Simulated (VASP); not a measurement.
# Mg16GeH4: single point with PBE+D3(BJ)

Mg16GeH4, a slab with vacuum:

```
Mg Ge H
1.0
     6.29750    0.00000    0.00000
    -3.14875    5.45380    0.00000
     0.00000    0.00000   28.01008
Mg Ge H
16 1 4
Cartesian
  1.5744 0.9090 8.0000
  0.0000 3.6359 8.0000
  4.7231 0.9090 8.0000
  3.1488 3.6359 8.0000
  0.0000 1.8179 10.5273
  -1.5744 4.5448 10.5273
  3.1488 1.8179 10.5273
  1.5744 4.5448 10.5273
  1.5757 0.9080 13.0438
  0.0017 3.6355 13.0514
  4.7247 0.9079 13.0433
  3.1503 3.6356 13.0447
  0.0026 1.8116 15.5914
  -1.5737 4.5452 15.5969
  3.1528 1.8156 15.5883
  1.5819 4.5454 15.5955
  0.1606 3.5579 19.1687
  0.2663 3.4946 20.7067
  0.0452 2.1367 18.5866
  1.4147 4.2290 18.5777
  -1.0793 4.3679 18.7525
```

```json
{
 "Program": "VASP 6.6.1",
 "Task": "single point",
 "Functional": "PBE",
 "Dispersion": "D3(BJ)",
 "Potentials or basis": "VASP PAW PBE potentials, release 64 (Mg, Ge_d, H)",
 "Cutoff": "520 eV",
 "k mesh": "4 × 4 × 1",
 "Occupations": "gaussian, width 0.1 eV",
 "Spin": "no spin polarisation",
 "Dipole correction": "yes",
 "Further INCAR settings": "ALGO = Normal; EDIFF = 1e-06; NBANDS = 41; NELMDL = -8"
}
```

```json
{
 "Largest force": "0.036 eV/Å",
 "Band gap on the k mesh": "zero (bands 25 and 26 overlap by 1.17 eV)",
 "Dispersion energy per atom": "-0.190 eV"
}
```

Forces on the atoms (eV/Å):
```
Mg  -0.003  0.001 -0.024
Mg   0.002 -0.002 -0.033
Mg   0.003 -0.002 -0.025
Mg  -0.002  0.002 -0.024
Mg   0.001  0.002  0.036
Mg   0.002 -0.002  0.034
Mg   0.000  0.000  0.028
Mg   0.000 -0.002  0.036
Mg   0.000  0.000  0.000
Mg   0.000 -0.001  0.000
Mg   0.001  0.000 -0.001
Mg   0.000  0.000 -0.001
Mg  -0.001  0.000 -0.003
Mg   0.000  0.000 -0.008
Mg   0.000  0.000 -0.006
Mg   0.000  0.001 -0.011
Ge  -0.001  0.000  0.001
H   -0.003  0.003 -0.027
H    0.003  0.024  0.010
H   -0.022 -0.010  0.011
H    0.020 -0.015  0.007
```

Levels at points of the mesh, in eV from the Fermi level:
| k point | band 23 | band 24 | band 25 | band 26 | band 27 | band 28 |
| --- | --- | --- | --- | --- | --- | --- |
| (0.00, 0.00, 0.00) | -0.93 | -0.93 | -0.93 | -0.84 | 0.39 | 0.41 |
| (0.50, 0.00, 0.00) | -0.84 | 0.31 | 0.32 | 0.72 | 0.76 | 1.75 |
| (0.00, 0.50, 0.00) | -0.84 | 0.31 | 0.32 | 0.72 | 0.76 | 1.75 |
| (0.50, 0.50, 0.00) | -0.84 | 0.30 | 0.33 | 0.71 | 0.76 | 1.75 |

Run time: 23 min on 1 thread of Intel(R) Xeon(R) Processor (Emerald Rapids), on a shared host, peak memory 1.1 GiB.
